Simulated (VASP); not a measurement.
SrYO3 (a cell with a defect): single point with PBEsol+D3(BJ)

System: SrYO3 (a cell with a defect).

```
Sr Y O
1.0
     8.26000    0.00000    0.00000
     0.00000    4.13000    0.00000
     0.00000    0.00000    4.13000
Sr Y O
2 2 6
Cartesian
  8.2557 4.0668 4.0161
  4.1308 0.0803 0.1605
  1.9885 2.0474 1.9632
  6.1509 2.0141 2.0422
  2.0106 1.9956 4.1019
  6.1489 2.1045 0.0922
  0.1006 2.0713 2.0808
  4.1484 2.0652 1.9302
  1.9955 4.0161 2.1197
  6.1883 4.0211 2.0500
```

```json
{
  "Program": "VASP 6.6.1",
  "Task": "single point",
  "Functional": "PBEsol",
  "Dispersion": "D3(BJ)",
  "Potentials or basis": "VASP PAW PBE potentials, release 64 (Sr_sv, Y_sv, O)",
  "Cutoff": "520 eV",
  "k mesh": "2 × 2 × 2, shifted",
  "Occupations": "fermi-dirac, width 0.05 eV",
  "Spin": "no spin polarisation"
}
```

| Quantity | Value |
| --- | --- |
| Largest force | 5.885 eV/Å |
| Dispersion energy per atom | -0.231 eV |

Forces in eV/Å, atoms in the order of the input:
```
Sr   0.306 -0.165 -0.235
Sr  -0.169 -0.213  0.033
Y    4.312 -2.312  1.781
Y    2.083 -1.199  3.001
O    0.147 -0.279 -1.561
O    0.270 -0.356 -3.510
O   -5.863 -0.117  0.495
O   -1.480 -0.347 -0.164
O    0.234  2.836 -0.105
O    0.158  2.151  0.264
```

Levels at points of the mesh, in eV from the Fermi level:
```tsv
k point	band 38	band 39	band 40	band 41	band 42	band 43
(0.25, 0.25, 0.25)	-2.10	-1.91	-1.35	3.57	3.75	4.00
```

It took 51 s on 1 thread of Intel(R) Xeon(R) Processor (Emerald Rapids) (shared host), peak memory 0.27 GiB.

Caveat: the k points lie up to 0.76 Å⁻¹ apart; the cell carries a net charge on a neutralising background, which shifts energy and pressure; the cell is charged against a uniform background, so pressure and absolute levels hang on convention; three body term missing; the PAW data sets were made with another functional, which shifts forces and pressure a little.
